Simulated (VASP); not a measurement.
# NbP2 (P4_2/nnm) in VASP: a series of runs

Runs on NbP2. Level: PBE. Tasks: single point, relaxation of cell and atoms.

Program: VASP 6.6.1. These are calculated values, not measurements. Logs are shortened: lines on timing, memory, paths and dates and some standing lists are left out, and cuts for length are marked.

## 1. The cell of the first run

Symmetry: P4_2/nnm, No. 134, tetragonal system. The conventional cell has a = 6.450 Å, b = 6.450 Å, c = 2.976 Å, α = 90.00°, β = 90.00°, γ = 90.00°. Nb (site symmetry -42m) has 8 P at 2.40 to 3.19 Å and 2 Nb at 2.98 Å within 3.2 Å. P (site symmetry 2/m) has 4 Nb at 2.40 to 3.19 Å and 2 P at 2.98 Å within 3.2 Å.

## 2. Single point, PBE

File INCAR:

```
SYSTEM = NbP2
PREC = Accurate
ENCUT = 520
EDIFF = 1E-7
ISMEAR = 0
SIGMA = 0.1
LREAL = .False.
LASPH = .True.
NELM = 80
ALGO = Normal
ISIF = 2
LWAVE = .False.
LCHARG = .True.
GGA = PE
LELF = .True.
LVHAR = .True.
NBANDS = 32
```

File KPOINTS:

```
regular mesh
0
Gamma
  4 4 4
  0 0 0
```

File POSCAR:

```
NbP2
1.0
    6.4504618026      0.0000000000      0.0000000000
    0.0000000000      6.4504618026      0.0000000000
    0.0000000000      0.0000000000      2.9764212797
Nb P
2 4
Direct
    0.5000000000      0.5000000000      0.0000000000
    0.0000000000      0.0000000000      0.5000000000
    0.7500000000      0.2500000000      0.2500000000
    0.2500000000      0.7500000000      0.2500000000
    0.2500000000      0.2500000000      0.7500000000
    0.7500000000      0.7500000000      0.7500000000
```

Potentials or basis: VASP PAW PBE potentials, release 64 (Nb_sv, P).

Started as:

```bash
cat potpaw_PBE.64/Nb_sv/POTCAR potpaw_PBE.64/P/POTCAR > POTCAR
mpirun -np 1 vasp_std > vasp.out
```

OUTCAR:

```text
SYSTEM = NbP2
   PREC = Accurate
   ENCUT = 520
   EDIFF = 1E-7
   ISMEAR = 0
   LREAL = .False.
   LASPH = .True.
   NELM = 80
   ISIF = 2
   GGA = PE

 ion  position               nearest neighbor table
   1  0.500  0.500  0.000-   3 2.40   4 2.40   5 2.40   6 2.40
   2  0.000  0.000  0.500-   3 2.40   4 2.40   5 2.40   6 2.40
   3  0.750  0.250  0.250-   1 2.40   2 2.40
   4  0.250  0.750  0.250-   1 2.40   2 2.40
   5  0.250  0.250  0.750-   1 2.40   2 2.40
   6  0.750  0.750  0.750-   1 2.40   2 2.40

  LATTYP: Found a simple tetragonal cell.
 ALAT       =     6.4504618026
 C/A-ratio  =     0.4614276265

  Lattice vectors:

 A1 = (   6.4504618026,   0.0000000000,   0.0000000000)
 A2 = (   0.0000000000,   6.4504618026,   0.0000000000)
 A3 = (   0.0000000000,   0.0000000000,   2.9764212797)

Analysis of symmetry for initial positions (statically):
=====================================================================
 Subroutine PRICEL returns:
 Original cell was already a primitive cell.

 Routine SETGRP: Setting up the symmetry group for a
 simple tetragonal supercell.

 Subroutine GETGRP returns: Found 16 space group operations
 (whereof  8 operations were pure point group operations)
 out of a pool of 16 trial point group operations.

The static configuration has the point symmetry D_2d.
 The point group associated with its full space group is D_4h.

Analysis of symmetry for dynamics (positions and initial velocities):
=====================================================================
 Subroutine PRICEL returns:
 Original cell was already a primitive cell.

 Routine SETGRP: Setting up the symmetry group for a
 simple tetragonal supercell.

 Subroutine GETGRP returns: Found 16 space group operations
 (whereof  8 operations were pure point group operations)
 out of a pool of 16 trial point group operations.

The dynamic configuration has the point symmetry D_2d.
 The point group associated with its full space group is D_4h.

 Subroutine INISYM returns: Found 16 space group operations
 (whereof  8 operations are pure point group operations),
 and found     1 'primitive' translations

----------------------------------------------------------------------------------------

                                     Primitive cell

  volume of cell :     123.8443

  direct lattice vectors                    reciprocal lattice vectors
     6.450461803  0.000000000  0.000000000     0.155027660  0.000000000  0.000000000
     0.000000000  6.450461803  0.000000000     0.000000000  0.155027660  0.000000000
     0.000000000  0.000000000  2.976421280     0.000000000  0.000000000  0.335973945

  length of vectors
     6.450461803  6.450461803  2.976421280     0.155027660  0.155027660  0.335973945

  position of ions in fractional coordinates (direct lattice)
     0.500000000  0.500000000  0.000000000
     0.000000000  0.000000000  0.500000000
     0.750000000  0.250000000  0.250000000
     0.250000000  0.750000000  0.250000000
     0.250000000  0.250000000  0.750000000
     0.750000000  0.750000000  0.750000000

  ion indices of the primitive-cell ions
   primitive index   ion index
                 1           1
                 2           2
                 3           3
                 4           4
                 5           5
                 6           6

----------------------------------------------------------------------------------------

 KPOINTS: regular mesh

Automatic generation of k-mesh.
 Grid dimensions read from file:
 generate k-points for:    4    4    4

 Generating k-lattice:

  Cartesian coordinates                     Fractional coordinates (reciprocal lattice)
     0.038756915  0.000000000  0.000000000     0.250000000  0.000000000  0.000000000
     0.000000000  0.038756915  0.000000000     0.000000000  0.250000000  0.000000000
     0.000000000  0.000000000  0.083993486     0.000000000  0.000000000  0.250000000

  Length of vectors
     0.038756915  0.038756915  0.083993486

  Shift w.r.t. Gamma in fractional coordinates (k-lattice)
     0.000000000  0.000000000  0.000000000

 Subroutine IBZKPT returns following result:
 ===========================================

 Found     18 irreducible k-points:

 Following reciprocal coordinates:
            Coordinates               Weight
  0.000000  0.000000  0.000000      1.000000
  0.250000  0.000000  0.000000      4.000000
  0.500000  0.000000  0.000000      2.000000
  0.250000  0.250000  0.000000      4.000000
  0.500000  0.250000  0.000000      4.000000
  0.500000  0.500000  0.000000      1.000000
[... 10 lines left out ...]
  0.500000  0.250000  0.500000      4.000000
  0.500000  0.500000  0.500000      1.000000
   k-points           NKPTS =     18   k-points in BZ     NKDIM =     18   number of bands    NBANDS=     32
   number of dos      NEDOS =    301   number of ions     NIONS =      6
   total plane-waves  NPLWV =  55296
   dimension x,y,z NGX =    48 NGY =   48 NGZ =   24
   dimension x,y,z NGXF=    96 NGYF=   96 NGZF=   48
   ions per type =               2   4
   NGX,Y,Z   is equivalent  to a cutoff of  12.37, 12.37, 13.41 a.u.
   NGXF,Y,Z  is equivalent  to a cutoff of  24.74, 24.74, 26.81 a.u.
 SYSTEM =  NbP2
   PREC   = accura    normal or accurate (medium, high low for compatibility)
   ISTART =      0    job   : 0-new  1-cont  2-samecut
   ICHARG =      2    charge: 1-file 2-atom 10-const
   ISPIN  =      1    spin polarized calculation?
   LNONCOLLINEAR =      F non collinear calculations
   LSORBIT =      F    spin-orbit coupling
   LASPH  =      T    aspherical Exc in radial PAW
   ENCUT  =  520.0 eV  38.22 Ry    6.18 a.u.  11.99 11.99  5.53*2*pi/ulx,y,z
   NELM   =     80;   NELMIN=  2; NELMDL= -5     # of ELM steps
   EDIFF  = 0.1E-06   stopping-criterion for ELM
   LREAL  =      F    real-space projection
   EDIFFG = 0.1E-05   stopping-criterion for IOM
   NSW    =      0    number of steps for IOM
   IBRION =     -1    ionic relax: 0-MD 1-quasi-New 2-CG
   NFREE  =      0    steps in history (QN), initial steepest desc. (CG)
   ISIF   =      2    stress and relaxation
   ISYM   =      2    0-nonsym 1-usesym 2-fastsym
   POTIM  = 0.5000    time-step for ionic-motion
   TEBEG  =    0.0;   TEEND  =   0.0 temperature during run
   PSTRESS=    0.0 pullay stress
   NELECT =      46.0000    total number of electrons
   NUPDOWN=      -1.0000    fix difference up-down
   EMIN   =  10.00;   EMAX   =-10.00  energy-range for DOS
   EFERMI =   0.00;   METHOD = LEGACY
   ISMEAR =     0;   SIGMA  =   0.10  broadening in eV -4-tet -1-fermi 0-gaus
   EFERMI_NEDOS =   21; number of points for ismear=-14 and -15
   IALGO  =     38    algorithm
   IMIX   =      4    mixing-type and parameters
     AMIX     =   0.40;   BMIX     =  1.00
     AMIX_MAG =   1.60;   BMIX_MAG =  1.00
  volume/ion in A,a.u.               =      20.64       139.29
  Fermi-wavevector in a.u.,A,eV,Ry     =   1.176798  2.223827 18.842092  1.384855
  Thomas-Fermi vector in A             =   2.313156
   LORBIT       =      0    0 simple, 1 ext, 2 COOP (PROOUT), +10 PAW based schemes
   GGA     = PE    functional components
   LHFCALC =     F    Hartree Fock is set to
   AEXX    =    0.0000 exact exchange contribution
   IVDW    =     0    specifies the selected vdW correction
   LEPSILON=     F    determine dielectric tensor
   LRPA    =     F    only Hartree local field effects (RPA)
 non-spin polarized calculation
 Gauss-broadening in eV      SIGMA  =   0.10
  energy-cutoff  :      520.00
  volume of cell :      123.84
 maximum number of plane-waves:      3383
 NGX is ok and might be reduce to    48
   NGX = 23   NGY = 23   NGZ = 11

 number of electron      45.9999992 magnetization

 Free energy of the ion-electron system (eV)
  ---------------------------------------------------
  ext. energy  EPLUGINS =         0.00000000
  ---------------------------------------------------
  free energy    TOTEN  =       -41.83095886 eV

  energy without entropy =      -41.81474988  energy(sigma->0) =      -41.82285437

 E-fermi :   6.3855     XC(G=0): -10.2029

 val. band max:        6.2794805653   @ k =   0.5000   0.5000   0.5000
 cond. band min:       6.3970273151   @ k =   0.5000   0.2500   0.5000
 fundamental gap:      0.1175467498
 Fermi energy:         6.3855121849

 k-point     1 :       0.0000    0.0000    0.0000
  band No.  band energies     occupation
      1     -48.4546      2.00000
      2     -48.4538      2.00000
      3     -24.6478      2.00000
      4     -24.6478      2.00000
      5     -24.6293      2.00000
      6     -24.6293      2.00000
[... 24 lines left out ...]
     31       9.6044      0.00000
     32       9.9716      0.00000

 k-point     2 :       0.2500    0.0000    0.0000
  band No.  band energies     occupation
      1     -48.4545      2.00000
      2     -48.4539      2.00000
      3     -24.6451      2.00000
      4     -24.6451      2.00000
      5     -24.6320      2.00000
      6     -24.6320      2.00000
[... 24 lines left out ...]
     31       9.7619      0.00000
     32      10.2088      0.00000

 k-point     3 :       0.5000    0.0000    0.0000
  band No.  band energies     occupation
      1     -48.4542      2.00000
      2     -48.4542      2.00000
      3     -24.6386      2.00000
      4     -24.6386      2.00000
      5     -24.6386      2.00000
      6     -24.6386      2.00000
[... 24 lines left out ...]
     31       9.7742      0.00000
     32       9.7742      0.00000

 k-point     4 :       0.2500    0.2500    0.0000
  band No.  band energies     occupation
      1     -48.4544      2.00000
      2     -48.4540      2.00000
      3     -24.6482      2.00000
      4     -24.6389      2.00000
      5     -24.6383      2.00000
      6     -24.6289      2.00000
[... 24 lines left out ...]
     31       9.5891      0.00000
     32      10.2607      0.00000

 k-point     5 :       0.5000    0.2500    0.0000
  band No.  band energies     occupation
      1     -48.4542      2.00000
      2     -48.4542      2.00000
      3     -24.6456      2.00000
      4     -24.6456      2.00000
      5     -24.6315      2.00000
      6     -24.6315      2.00000
[... 374 lines left out ...]
     31       9.6126      0.00000
     32       9.6126      0.00000

 k-point    16 :       0.2500    0.2500    0.5000
  band No.  band energies     occupation
      1     -48.3884      2.00000
      2     -48.3882      2.00000
      3     -24.8250      2.00000
      4     -24.8237      2.00000
      5     -24.5612      2.00000
      6     -24.5577      2.00000
[... 24 lines left out ...]
     31      10.0115      0.00000
     32      10.4623      0.00000

 k-point    17 :       0.5000    0.2500    0.5000
  band No.  band energies     occupation
      1     -48.3884      2.00000
      2     -48.3881      2.00000
      3     -24.8253      2.00000
      4     -24.8234      2.00000
      5     -24.5602      2.00000
      6     -24.5602      2.00000
[... 24 lines left out ...]
     31      10.2475      0.00000
     32      11.0900      0.00000

 k-point    18 :       0.5000    0.5000    0.5000
  band No.  band energies     occupation
      1     -48.3885      2.00000
      2     -48.3880      2.00000
      3     -24.8256      2.00000
      4     -24.8230      2.00000
      5     -24.5612      2.00000
      6     -24.5612      2.00000
[... 24 lines left out ...]
     31      11.6934      0.00000
     32      11.8088      0.00000

------------------------ aborting loop because EDIFF is reached ----------------------------------------

  FORCE on cell =-STRESS in cart. coord.  units (eV):
  Direction    XX          YY          ZZ          XY          YZ          ZX
  --------------------------------------------------------------------------------------
  -------------------------------------------------------------------------------------
  Total       -0.4272769     -0.4272769     -0.2687336      0.0000000     -0.0000000      0.0000000
  in kB       -5.5276942     -5.5276942     -3.4766151      0.0000000     -0.0000000      0.0000000
  external PRESSURE =      -4.8440011 kB  Pullay stress =       0.0000000 kB

 VOLUME and BASIS-vectors are now :
 -----------------------------------------------------------------------------
  energy-cutoff  :      520.00
  volume of cell :      123.84
      direct lattice vectors                 reciprocal lattice vectors
     6.450461803  0.000000000  0.000000000     0.155027660  0.000000000  0.000000000
     0.000000000  6.450461803  0.000000000     0.000000000  0.155027660  0.000000000
     0.000000000  0.000000000  2.976421280     0.000000000  0.000000000  0.335973945

 POSITION                                       TOTAL-FORCE (eV/Angst)
 -----------------------------------------------------------------------------------
      3.22523      3.22523      0.00000        -0.000000     -0.000000      0.000000
      0.00000      0.00000      1.48821        -0.000000      0.000000      0.000000
      4.83785      1.61262      0.74411        -0.000000     -0.000000      0.000000
      1.61262      4.83785      0.74411        -0.000000     -0.000000     -0.000000
      1.61262      1.61262      2.23232         0.000000     -0.000000      0.000000
      4.83785      4.83785      2.23232         0.000000      0.000000     -0.000000
 -----------------------------------------------------------------------------------
    total drift:                               -0.000000     -0.000000     -0.000000

  FREE ENERGIE OF THE ION-ELECTRON SYSTEM (eV)
  ---------------------------------------------------
  free  energy   TOTEN  =       -41.8309588567 eV

  energy  without entropy=      -41.8147498818  energy(sigma->0) =      -41.82285437
```

It took 46 s on 1 thread of AMD EPYC 9R45 (Zen 5), shared host; peak memory 0.22 GiB.

What came out:

| Quantity | Value |
| --- | --- |
| Free energy | -41.8310 eV |
| Pressure | -0.5 GPa |
| Band gap on the k mesh | zero (band 23 reaches 8.10 eV, above the bottom of band 24 at 5.24 eV) |

Caveat: the k points lie up to 0.53 Å⁻¹ apart.

## 3. Relaxation of cell and atoms, PBE

This run uses another cell than the first one, of 16.86 Å³/atom, 0.817 times its volume.

File INCAR:

```
  PREC = Accurate
  ENCUT = 600
  EDIFF = 1E-6
  ISMEAR = 0
  SIGMA = 0.1
  LREAL = F
  LASPH = T
  NELM = 60
  ALGO = Normal
  ISIF = 3
  LWAVE = F
  LCHARG = F
  GGA = PE
  IBRION = 2
  NSW = 90
  EDIFFG = -0.04
```

File KPOINTS:

```
regular mesh
0
Gamma
  4 4 4
```

Edit POSCAR of step 2 so:

```diff
@@ -2,5 +2,5 @@
 1.0
-    6.4504618026      0.0000000000      0.0000000000
-    0.0000000000      6.4504618026      0.0000000000
-    0.0000000000      0.0000000000      2.9764212797
+    5.0482828108      0.0000000000      0.0000000000
+    0.0000000000      5.0482828108      0.0000000000
+    0.0000000000      0.0000000000      3.9701538202
 Nb P
```

Potentials or basis: VASP PAW PBE potentials, release 64 (Nb_sv, P).

Started as:

```bash
cat potpaw_PBE.64/Nb_sv/POTCAR potpaw_PBE.64/P/POTCAR > POTCAR
mpirun -np 1 vasp_std > vasp.out
```

Run time: 6.1 min. Hardware: 1 thread of AMD EPYC 9R45 (Zen 5), shared host; peak memory 0.22 GiB.

It converged, with:

```
Free energy                            : -41.8019 eV
Relaxed volume                         : 20.54 Å³/atom
Relaxed cell                           : a = 6.439 Å, b = 6.439 Å, c = 2.973 Å, α = 90.00°, β = 90.00°, γ = 90.00°
Space group after relaxing (to 0.05 Å) : P4_2/nnm (No. 134)
Energy gained by relaxing              : 1826.6 meV/atom
Ionic steps                            : 14
Pressure after relaxing                : 0.0 GPa
Band gap on the k mesh                 : zero (band 23 reaches 8.16 eV, above the bottom of band 24 at 5.28 eV)
```

Stress tensor (GPa, compression positive):
```
-0.04  0.00  0.00
 0.00 -0.04  0.00
 0.00  0.00  0.05
```

Step by step:
```tsv
step	energy change (eV)	largest force (eV/Å)	pressure (GPa)	volume (Å³)
1	0.0000	0.0000	71.73	101.18
2	-0.5877	0.0000	-14.86	254.44
3	-8.8378	0.0000	-4.28	156.75
4	-8.9048	0.0000	-2.14	152.53
5	-8.9142	0.0000	-0.96	150.43
6	-9.1648	0.0000	-1.59	148.06
7	-10.0771	0.0000	-3.08	139.60
8	-10.4872	0.0000	3.87	116.28
9	-10.7096	0.0000	-2.73	131.07
10	-10.9561	0.0000	-0.84	124.06
11	-10.9539	0.0000	-1.13	124.75
12	-10.9066	0.0000	4.11	119.31
13	-10.9585	0.0000	-0.01	123.49
14	-10.9593	0.0000	-0.01	123.27
```

Final structure:
```
Nb P
1.0
     6.43931    0.00000    0.00000
     0.00000    6.43931    0.00000
     0.00000    0.00000    2.97281
Nb P
2 4
Direct
  0.50000 0.50000 0.00000
  0.00000 0.00000 0.50000
  0.75000 0.25000 0.25000
  0.25000 0.75000 0.25000
  0.25000 0.25000 0.75000
  0.75000 0.75000 0.75000
```

Levels at points of the mesh, in eV from the Fermi level:
| k point | band 19 | band 20 | band 21 | band 22 | band 23 | band 24 | band 25 | band 26 | band 27 |
| --- | --- | --- | --- | --- | --- | --- | --- | --- | --- |
| (0.00, 0.00, 0.00) | -2.20 | -0.60 | -0.14 | -0.14 | 1.48 | 1.48 | 1.70 | 2.73 | 2.97 |
| (0.50, 0.00, 0.00) | -1.98 | -1.98 | 0.11 | 0.11 | 1.34 | 1.34 | 1.89 | 1.89 | 2.34 |
| (0.50, 0.50, 0.00) | -2.10 | -2.10 | -1.71 | -1.71 | 1.64 | 1.64 | 2.29 | 2.29 | 3.04 |
| (0.00, 0.00, 0.50) | -2.22 | -2.22 | -1.87 | -1.87 | -1.15 | -1.15 | 1.57 | 1.57 | 1.66 |
| (0.50, 0.00, 0.50) | -3.14 | -3.14 | -1.33 | -1.33 | -0.26 | -0.26 | 1.77 | 2.37 | 2.37 |
| (0.50, 0.50, 0.50) | -2.24 | -1.68 | -0.42 | -0.30 | -0.30 | -0.11 | 0.29 | 0.33 | 0.56 |

Caveat: the k points lie up to 0.53 Å⁻¹ apart in the final cell; the volume moved by over 15 % at a fixed basis, so the end points are rough.
